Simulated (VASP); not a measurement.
# Mg9Zn7Si16P32 (P1) in VASP: notebook

Mg9Zn7Si16P32 is run at these levels: PBEsol; tasks: single point.

Everything below comes from runs of VASP 6.6.1. Logs are shortened: lines on timing, memory, paths and dates and some standing lists are left out, and cuts for length are marked.

### Step 1. The cell of the first run

The typed cell holds 64 atoms: a = 11.131 Å, b = 11.131 Å, c = 10.242 Å, α = 90.00°, β = 90.00°, γ = 90.00°.

### Step 2. Single point, PBEsol

Input file INCAR:

```
SYSTEM = Mg9Zn7Si16P32
PREC = Accurate
ENCUT = 500
EDIFF = 1E-6
ISMEAR = -1
SIGMA = 0.05
LREAL = Auto
LASPH = .TRUE.
NELM = 120
ALGO = Normal
ISIF = 2
LWAVE = .FALSE.
LCHARG = .FALSE.
GGA = PS
NBANDS = 201
ISYM = -1
GGA_COMPAT = .FALSE.
```

Input file KPOINTS:

```
explicit points
1
Reciprocal
  0.25000000   0.25000000   0.25000000 1
```

Input file POSCAR:

```
Mg9Zn7Si16P32
1.0
   11.1309430000     -0.0000620000     -0.0000140000
   -0.0000620000     11.1309430000     -0.0000140000
   -0.0000130000     -0.0000130000     10.2419220000
Mg Zn Si P
9 7 16 32
Direct
    0.9968230000      0.0014900000      0.0015450000
    0.0001080000      0.4982420000      0.9986990000
    0.5032080000      0.9992550000      0.0045580000
    0.9995140000      0.2507920000      0.2487800000
    0.5001070000      0.7552140000      0.2461200000
    0.7500340000      0.0013890000      0.7504090000
    0.7484800000      0.5016250000      0.7547990000
    0.2526810000      0.2532480000      0.4986610000
    0.7493120000      0.2503620000      0.5032480000
    0.4996300000      0.4998730000      0.9994500000
    0.9980530000      0.7523490000      0.2461420000
    0.4997750000      0.2493670000      0.2488570000
    0.2537940000      0.0011380000      0.7523770000
    0.2499130000      0.5005270000      0.7509630000
    0.2494720000      0.7528630000      0.4992070000
    0.7495890000      0.7485980000      0.5007820000
    0.9981750000      0.0009980000      0.5000120000
    0.9990070000      0.5016630000      0.5021760000
    0.5001920000      0.0007880000      0.5019010000
    0.4991030000      0.4994340000      0.4996520000
    0.2549930000      0.0023290000      0.2539000000
    0.2513770000      0.5013100000      0.2490760000
    0.7497030000      0.0010920000      0.2500910000
    0.7495170000      0.5028300000      0.2494690000
    0.2534350000      0.2522860000      0.0013200000
    0.2476780000      0.7476170000      0.9998400000
    0.7486030000      0.2475330000      0.0017700000
    0.7514610000      0.7524720000      0.9988330000
    0.0030630000      0.2493670000      0.7498770000
    0.9994330000      0.7519930000      0.7470720000
    0.4980870000      0.2487530000      0.7518870000
    0.5027900000      0.7482960000      0.7512270000
    0.1413470000      0.1263420000      0.1240570000
    0.1413530000      0.6238470000      0.1246100000
    0.6387230000      0.1253940000      0.1277860000
    0.6412320000      0.6231370000      0.1231720000
    0.1111810000      0.1241740000      0.6224590000
    0.1103390000      0.6274790000      0.6262130000
    0.6080340000      0.1252980000      0.6257550000
    0.6094720000      0.6240720000      0.6243140000
    0.3618960000      0.3734370000      0.1236660000
    0.3647370000      0.8743920000      0.1257200000
    0.8603960000      0.3767420000      0.1226600000
    0.8589860000      0.8747750000      0.1226780000
    0.3755910000      0.1093140000      0.3738460000
    0.3738300000      0.6073980000      0.3754020000
    0.8768330000      0.1078290000      0.3756570000
    0.8755290000      0.6111650000      0.3710300000
    0.1205730000      0.3912880000      0.3803240000
    0.1257150000      0.8878940000      0.3753780000
    0.6242960000      0.3878040000      0.3737010000
    0.6267200000      0.8883910000      0.3759170000
    0.1275620000      0.3600180000      0.8737330000
    0.1233690000      0.8602900000      0.8790740000
    0.6280680000      0.3620690000      0.8740430000
    0.6272660000      0.8582220000      0.8753790000
    0.3850540000      0.3751890000      0.6267450000
    0.3918420000      0.8734310000      0.6263410000
    0.8907610000      0.3753340000      0.6247350000
    0.8922520000      0.8770000000      0.6230460000
    0.3774160000      0.1411640000      0.8761010000
    0.3775800000      0.6409150000      0.8755190000
    0.8762090000      0.1403690000      0.8718850000
    0.8705670000      0.6404400000      0.8712830000
```

Potentials or basis: VASP PAW PBE potentials, release 64 (Mg, Zn, Si, P).

Run with:

```sh
$ cat potpaw_PBE.64/Mg/POTCAR potpaw_PBE.64/Zn/POTCAR potpaw_PBE.64/Si/POTCAR potpaw_PBE.64/P/POTCAR > POTCAR
$ mpirun -np 1 vasp_std > vasp.out
```

OUTCAR:

```text
SYSTEM = Mg9Zn7Si16P32
   PREC = Accurate
   ENCUT = 500
   EDIFF = 1E-6
   ISMEAR = -1
   LREAL = Auto
   LASPH = .TRUE.
   NELM = 120
   ISIF = 2
   GGA = PS
   ISYM = -1

 ion  position               nearest neighbor table
   1  0.997  0.001  0.002-  44 2.43  63 2.44  54 2.46  33 2.47
   2  0.000  0.498  0.999-  43 2.42  53 2.45  34 2.47  64 2.51
   3  0.503  0.999  0.005-  35 2.42  42 2.42  56 2.47  61 2.49
   4  1.000  0.251  0.249-  43 2.46  33 2.46  49 2.47  47 2.47
   5  0.500  0.755  0.246-  42 2.36  52 2.44  36 2.49  46 2.54
   6  0.750  0.001  0.750-  63 2.43  39 2.46  56 2.46  60 2.47
[... 56 lines left out ...]
  63  0.876  0.140  0.872-  29 2.24  27 2.28   6 2.43   1 2.44
  64  0.871  0.640  0.871-  28 2.24  30 2.28   7 2.38   2 2.51

IMPORTANT INFORMATION: All symmetrisations will be switched off!
NOSYMM: (Re-)initialisation of all symmetry stuff for point group C_1.

----------------------------------------------------------------------------------------

                                     Primitive cell

  volume of cell :    1268.9525

  direct lattice vectors                    reciprocal lattice vectors
    11.130943000 -0.000062000 -0.000014000     0.089839648  0.000000500  0.000000114
    -0.000062000 11.130943000 -0.000014000     0.000000500  0.089839648  0.000000114
    -0.000013000 -0.000013000 10.241922000     0.000000123  0.000000123  0.097637924

  length of vectors
    11.130943000 11.130943000 10.241922000     0.089839648  0.089839648  0.097637924

  position of ions in fractional coordinates (direct lattice)
     0.996823000  0.001490000  0.001545000
     0.000108000  0.498242000  0.998699000
     0.503208000  0.999255000  0.004558000
     0.999514000  0.250792000  0.248780000
     0.500107000  0.755214000  0.246120000
     0.750034000  0.001389000  0.750409000
[... 56 lines left out ...]
     0.876209000  0.140369000  0.871885000
     0.870567000  0.640440000  0.871283000

  ion indices of the primitive-cell ions
   primitive index   ion index
                 1           1
                 2           2
                 3           3
                 4           4
                 5           5
                 6           6
[... 56 lines left out ...]
                63          63
                64          64

----------------------------------------------------------------------------------------

 KPOINTS: explicit points

Read explicit list of k-points.

 Found      1 k-points:

 Following reciprocal coordinates:
            Coordinates               Weight
  0.250000  0.250000  0.250000      1.000000
   k-points           NKPTS =      1   k-points in BZ     NKDIM =      1   number of bands    NBANDS=    201
   number of dos      NEDOS =    301   number of ions     NIONS =     64
   total plane-waves  NPLWV = 564480
   dimension x,y,z NGX =    84 NGY =   84 NGZ =   80
   dimension x,y,z NGXF=   168 NGYF=  168 NGZF=  160
   ions per type =               9   7  16  32
   NGX,Y,Z   is equivalent  to a cutoff of  12.55, 12.55, 12.99 a.u.
   NGXF,Y,Z  is equivalent  to a cutoff of  25.09, 25.09, 25.97 a.u.
 SYSTEM =  Mg9Zn7Si16P32
   PREC   = accura    normal or accurate (medium, high low for compatibility)
   ISTART =      0    job   : 0-new  1-cont  2-samecut
   ICHARG =      2    charge: 1-file 2-atom 10-const
   ISPIN  =      1    spin polarized calculation?
   LNONCOLLINEAR =      F non collinear calculations
   LSORBIT =      F    spin-orbit coupling
   LASPH  =      T    aspherical Exc in radial PAW
   ENCUT  =  500.0 eV  36.75 Ry    6.06 a.u.  20.29 20.29 18.67*2*pi/ulx,y,z
   NELM   =    120;   NELMIN=  2; NELMDL= -5     # of ELM steps
   EDIFF  = 0.1E-05   stopping-criterion for ELM
   LREAL  =      T    real-space projection
   EDIFFG = 0.1E-04   stopping-criterion for IOM
   NSW    =      0    number of steps for IOM
   IBRION =     -1    ionic relax: 0-MD 1-quasi-New 2-CG
   NFREE  =      0    steps in history (QN), initial steepest desc. (CG)
   ISIF   =      2    stress and relaxation
   ISYM   =     -1    0-nonsym 1-usesym 2-fastsym
   POTIM  = 0.5000    time-step for ionic-motion
   TEBEG  =    0.0;   TEEND  =   0.0 temperature during run
   PSTRESS=    0.0 pullay stress
   NELECT =     326.0000    total number of electrons
   NUPDOWN=      -1.0000    fix difference up-down
   EMIN   =  10.00;   EMAX   =-10.00  energy-range for DOS
   EFERMI =   0.00;   METHOD = LEGACY
   ISMEAR =    -1;   SIGMA  =   0.05  broadening in eV -4-tet -1-fermi 0-gaus
   EFERMI_NEDOS =   21; number of points for ismear=-14 and -15
   IALGO  =     38    algorithm
   IMIX   =      4    mixing-type and parameters
     AMIX     =   0.40;   BMIX     =  1.00
     AMIX_MAG =   1.60;   BMIX_MAG =  1.00
  volume/ion in A,a.u.               =      19.83       133.80
  Fermi-wavevector in a.u.,A,eV,Ry     =   1.040716  1.966668 14.736332  1.083090
  Thomas-Fermi vector in A             =   2.175304
   LORBIT       =      0    0 simple, 1 ext, 2 COOP (PROOUT), +10 PAW based schemes
   GGA     = PS    functional components
   LHFCALC =     F    Hartree Fock is set to
   AEXX    =    0.0000 exact exchange contribution
   IVDW    =     0    specifies the selected vdW correction
   LEPSILON=     F    determine dielectric tensor
   LRPA    =     F    only Hartree local field effects (RPA)
 non-spin polarized calculation
  energy-cutoff  :      500.00
  volume of cell :     1268.95
 maximum number of plane-waves:     32201
 NGX is ok and might be reduce to    84
   NGX = 41   NGY = 41   NGZ = 37

 number of electron     326.0000023 magnetization

 Free energy of the ion-electron system (eV)
  ---------------------------------------------------
  ext. energy  EPLUGINS =         0.00000000
  ---------------------------------------------------
  free energy    TOTEN  =      -324.40630430 eV

  energy without entropy =     -324.40630421  energy(sigma->0) =     -324.40630426

 E-fermi :   4.9326     XC(G=0):  -9.5654

 val. band max:        4.0512788741   @ k =   0.2500   0.2500   0.2500
 cond. band min:       5.8119256604   @ k =   0.2500   0.2500   0.2500
 fundamental gap:      1.7606467863
 Fermi energy:         4.9325784129

 k-point     1 :       0.2500    0.2500    0.2500
  band No.  band energies     occupation
      1      -8.2826      2.00000
      2      -7.9716      2.00000
      3      -7.9228      2.00000
      4      -7.8047      2.00000
      5      -7.6474      2.00000
      6      -7.6354      2.00000
[... 167 lines left out ...]
    174       6.7396      0.00000
    175       6.7570      0.00000
 [bands above 175 left out]

------------------------ aborting loop because EDIFF is reached ----------------------------------------

  FORCE on cell =-STRESS in cart. coord.  units (eV):
  Direction    XX          YY          ZZ          XY          YZ          ZX
  --------------------------------------------------------------------------------------
  -------------------------------------------------------------------------------------
  Total        1.2796083      1.6846261      6.7807761     -1.7456847     -5.0522480     -1.1259919
  in kB        1.6156313      2.1270060      8.5613964     -2.2040986     -6.3789597     -1.4216754
  external PRESSURE =       4.1013446 kB  Pullay stress =       0.0000000 kB

 VOLUME and BASIS-vectors are now :
 -----------------------------------------------------------------------------
  energy-cutoff  :      500.00
  volume of cell :     1268.95
      direct lattice vectors                 reciprocal lattice vectors
    11.130943000 -0.000062000 -0.000014000     0.089839648  0.000000500  0.000000114
    -0.000062000 11.130943000 -0.000014000     0.000000500  0.089839648  0.000000114
    -0.000013000 -0.000013000 10.241922000     0.000000123  0.000000123  0.097637924

 POSITION                                       TOTAL-FORCE (eV/Angst)
 -----------------------------------------------------------------------------------
     11.09558      0.01652      0.01581         0.293451      0.022396     -0.052043
      0.00116      5.54589     10.22859        -0.014700      0.324650     -0.233914
      5.60112     11.12262      0.04666        -0.198518     -0.034113     -0.434359
     11.12551      2.79149      2.54797         0.003412      0.033888      0.083104
      5.56661      8.40621      2.52072         0.198654     -0.892775      0.422842
      8.34858      0.01540      7.68562        -0.056850     -0.247145     -0.173088
[... 56 lines left out ...]
      9.75301      1.56237      8.92976        -0.224453      0.800066      0.351688
      9.69018      7.12864      8.92359         0.836269      0.990753      0.245347
 -----------------------------------------------------------------------------------
    total drift:                                0.003040     -0.005806     -0.039823

  FREE ENERGIE OF THE ION-ELECTRON SYSTEM (eV)
  ---------------------------------------------------
  free  energy   TOTEN  =      -324.4063043018 eV

  energy  without entropy=     -324.4063042115  energy(sigma->0) =     -324.40630426
```

Run time: 13 min. Hardware: 1 thread of AMD EPYC 7R43 (Zen 3), shared host; peak memory 1.1 GiB.

What came out:

```yaml
Free_energy: -324.4063 eV
Pressure: 0.4 GPa
Largest_force: 1.765 eV/Å
Band_gap_on_the_k_mesh: 1.76 eV
```

Forces in eV/Å, atoms in the order of the input:
```
Mg   0.293  0.022 -0.052
Mg  -0.015  0.325 -0.234
Mg  -0.199 -0.034 -0.434
Mg   0.003  0.034  0.083
Mg   0.199 -0.893  0.423
Mg  -0.057 -0.247 -0.173
Mg   0.069 -0.158 -0.591
Mg  -0.317 -0.301 -0.125
Mg   0.063 -0.143 -0.226
Zn   0.096 -0.032 -0.021
Zn   0.203 -0.063  0.143
Zn  -0.047  0.096  0.093
Zn  -0.168 -0.133 -0.030
Zn   0.029  0.182  0.022
Zn   0.084 -0.186  0.083
Zn   0.151  0.029 -0.053
Si   0.750 -0.311 -0.144
Si   0.026  0.320 -0.034
Si   0.169 -0.294 -0.262
Si  -0.173 -0.241  0.073
Si  -0.669 -0.663 -0.905
Si  -0.359 -0.520  0.467
Si   0.160 -0.299  0.307
Si   0.016 -0.544 -0.152
Si  -0.390 -0.407 -0.388
Si   0.677  0.527  0.126
Si   0.362  0.483 -0.229
Si  -0.135 -0.722  0.047
Si   0.006  0.194 -0.266
Si   0.049 -0.098  0.486
Si   0.276  0.746 -0.210
Si  -0.058  0.243 -0.166
P    0.900 -0.115  0.239
P   -0.324  0.410  0.382
P    0.154  0.511  0.391
P   -0.222  0.019 -0.461
P    0.133 -0.509  0.544
P    0.716 -0.221 -0.175
P   -0.569  0.066  0.107
P    0.108  0.386 -0.461
P    0.775  0.437  0.343
P   -1.730  0.204 -0.284
P   -0.951 -0.261  0.210
P   -0.065 -0.234  0.711
P    0.931  0.418  0.121
P   -0.229  0.603  0.265
P   -0.379 -0.166 -0.225
P    0.001  0.779  0.390
P    0.571  0.723 -0.733
P   -0.047 -0.254 -0.148
P   -0.419  0.297 -0.311
P    0.367  0.290  0.540
P    0.463 -0.016 -0.271
P    0.498  0.024 -0.728
P   -1.123 -0.708  0.597
P   -0.265 -0.209 -0.089
P    0.734  0.661  0.509
P   -0.827  0.081  0.009
P    0.603  0.060  0.388
P   -0.523 -0.686 -0.197
P   -0.643 -0.376  0.002
P   -0.344 -0.918  0.081
P   -0.224  0.800  0.352
P    0.836  0.991  0.245
```

Caveat: the PAW data sets were made with another functional, which shifts forces and pressure a little; a shifted mesh leaves out Γ, where band edges can lie. A k mesh can miss the band edges.

[end of part 1 of 2]
